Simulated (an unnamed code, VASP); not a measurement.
**LiTa4O in VASP and in the unnamed code**

```xyz
6
Lattice="3.4264 0.0000 0.0000 -1.7132 2.9674 0.0000 0.0000 0.0000 7.1228" Properties=species:S:1:pos:R:3 pbc="T T T"
Li    0.0000    0.0000    3.5614
Ta    0.0000    1.9782    5.2942
Ta    0.0000    1.9782    1.8286
Ta    1.7132    0.9891    5.2942
Ta    1.7132    0.9891    1.8286
O     0.0000    0.0000    0.0000
```

Change from the starting cell: species swapped into the TiVB4 type (P6/mmm, No. 191).

Alike in both runs: task relaxation of cell and atoms; functional PBE; k mesh 6 × 6 × 4; occupations gaussian, width 0.1 eV; no spin polarisation.

```csv
,VASP,unnamed code
version,VASP 6.6.1,unnamed code
potentials or method,"VASP PAW PBE potentials, release 64 (Li_sv, Ta_sv_GW, O)","scalar-relativistic, plane waves, PAW"
plane-wave cutoff (eV),880,420
valence electrons in the cell,61,61
```

|  | VASP | unnamed code | unnamed code less VASP |
| --- | --- | --- | --- |
| gap on the k mesh at the Fermi level, each at its own relaxed structure (eV) | none | none | - |
| relaxed volume (Å³/atom) | 16.97 | 17.04 | +0.069 |
| relaxed length of the cell vector where the two differ most in proportion (Å) | 4.682 | 4.696 | +0.0138 |

A gap of «none» marks a metal or a gap that the smearing closes.

Neither program's run includes spin-orbit coupling. Noted on VASP's run: the volume moved by over 15 %.

Run times:

|  | VASP | unnamed code |
| --- | --- | --- |
| wall time | not given | 62 s |
| run on | 1 core | 1 thread |
| processor | Intel Xeon Platinum 8559C (Emerald Rapids) | Arm Neoverse V2 |
| launch command | `mpirun -np 1 vasp_std > vasp.out` | `dft run input.yaml --threads 1 --pin off --max-ram 2560MiB --backend cpu --events-out ev --progress --plain --runs-dir out` |

Each run was timed once on a host shared with other jobs, which can slow it. The unnamed code's time covers its whole relaxation, of 17 steps. The unnamed code was a development build.
